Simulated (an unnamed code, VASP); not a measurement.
## Two plane-wave programs on Zr

The input INCAR:

```
PREC     = Accurate       # precision mode
ENCUT    = 520            # plane-wave cutoff, eV
EDIFF    = 1E-6           # SCF threshold, eV
ISMEAR   = 1              # smearing method
SIGMA    = 1.0            # smearing width, eV
LREAL    = False          # projectors in reciprocal space
LASPH    = True           # aspherical terms in the spheres
NELM     = 100            # most SCF steps
ALGO     = Normal         # electronic algorithm
ISIF     = 2              # what is computed and relaxed
LWAVE    = False          # write WAVECAR
LCHARG   = False          # write CHGCAR
GGA      = CA             # functional
NBANDS   = 19             # bands
```

File KPOINTS:

```
regular mesh
0
Gamma
  12 12 6
```

Contents of POSCAR:

```
Zr
1.0
    3.1439658570      0.0000000000      0.0000000000
   -1.5719829285      2.7227543008      0.0000000000
    0.0000000000      0.0000000000      5.0894642375
Zr
2
Direct
    0.3333333333      0.6666666667      0.2500000000
    0.6666666667      0.3333333333      0.7500000000
```

Input for the unnamed code:

```yaml
crystal:
  lattice:
    - [3.143965857, 0.0, 0.0]
    - [-1.5719829285, 2.7227543008, 0.0]
    - [0.0, 0.0, 5.0894642375]
  atoms:
    - { symbol: Zr, position: [0.3333333333, 0.6666666667, 0.25] }
    - { symbol: Zr, position: [0.6666666667, 0.3333333333, 0.75] }
hamiltonian:
  xc: lda
  pseudopotentials:
    kind: paw
    paw:
      Zr: "pseudopotentials/Zr.paw"
basis:
  ecutwfc: 420
  fft_grid_basis: typed
kpoints:
  mp_grid: { grid: [12, 12, 6], shift: [0, 0, 0] }
magnetization:
  spin_polarized: false
scf:
  occupations: { method: methfessel_paxton, width: 1.0 }
  lower_state_search: "off"
output:
  stress: true
```

Alike in both runs: task single point; functional LDA; k mesh 12 × 12 × 6; occupations methfessel-paxton of order 1, width 1 eV; no spin polarisation.

```csv
,VASP,unnamed code
version,VASP 6.6.1,unnamed code
potentials or method,"VASP PAW LDA potentials, release 64 (Zr_sv), cutoff 520 eV","plane waves (420 eV) with PAW, scalar-relativistic"
valence electrons in the cell,24,24
```

VASP gave:

```
pressure (GPa)                                                : -0.2
traceless stress, the component that is largest in VASP (GPa) : 0.95
```

Q: Estimate the unnamed code's values.

A: Pressure (GPa): -0.3; traceless stress, the component that is largest in VASP (GPa): 0.92.

LDA's correlation is that of Perdew and Zunger in VASP and of Perdew and Wang (1992) in the unnamed code.

Cost of the runs:

- unnamed code: 1.3 s of wall time on 2 threads of an Arm Neoverse V2, started by `dft run input.yaml --threads 2 --pin off --max-ram 5120MiB --backend cpu --events-out ev --progress --plain --runs-dir out`.

Each run was timed once on a host shared with other jobs, which can slow it. A time includes anything else that the run computed. The unnamed code was a development build. These times show the scale of the cost.
